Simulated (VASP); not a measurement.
Runs of VASP 6.6.1 on Ag2O. The structure is that of space group Pn-3m (No. 224), or close to it. The cells are those of the table. 

```tsv
level	cell	k mesh	cutoff (eV)	gap on the mesh (eV)	pressure (GPa)
PBE	a = 4.907 Å, 6 atoms	4 × 4 × 4	600	none	(b)
PBE	a = 4.756 Å, 6 atoms	6 × 6 × 6	600	none	2.5
PBE	a = 4.764 Å, 6 atoms	4 × 4 × 4	600	none	(a)
r2SCAN	a = 4.756 Å, 6 atoms	4 × 4 × 4	660	0.24	-0.1
PBE	a = 4.860 Å, 6 atoms	4 × 4 × 4	600	none	-2.0
```

Alike in all rows: task single point; potentials or basis VASP PAW PBE potentials, release 64 (Ag, O); no spin polarisation; smearing fermi-dirac 0.02 eV.

Question: Fill in the values left out.

Answer: (a) 2.2; (b) -3.6.

Caveats: semilocal functionals underestimate gaps, and a narrow one can read as zero; the cell stands under tension (at least some runs); the PAW data sets were made with another functional, which shifts forces and pressure a little (at least some runs).

A k mesh can miss the band edges, and the runs leave out spin-orbit coupling on Ag.

A gap of «none» marks levels without a gap at the run's occupations.

Wall-clock times with 6 atoms in the input: PBE single point (4 runs), 43 to 68 s each; r2SCAN single point, 2.2 min. They ran on one MPI rank of Intel Xeon 6975P-C (Granite Rapids). Launch command: `mpirun -np 1 vasp_std > vasp.out`. Each time covers all that its run computed. The hosts were shared with other jobs, which can slow a run.
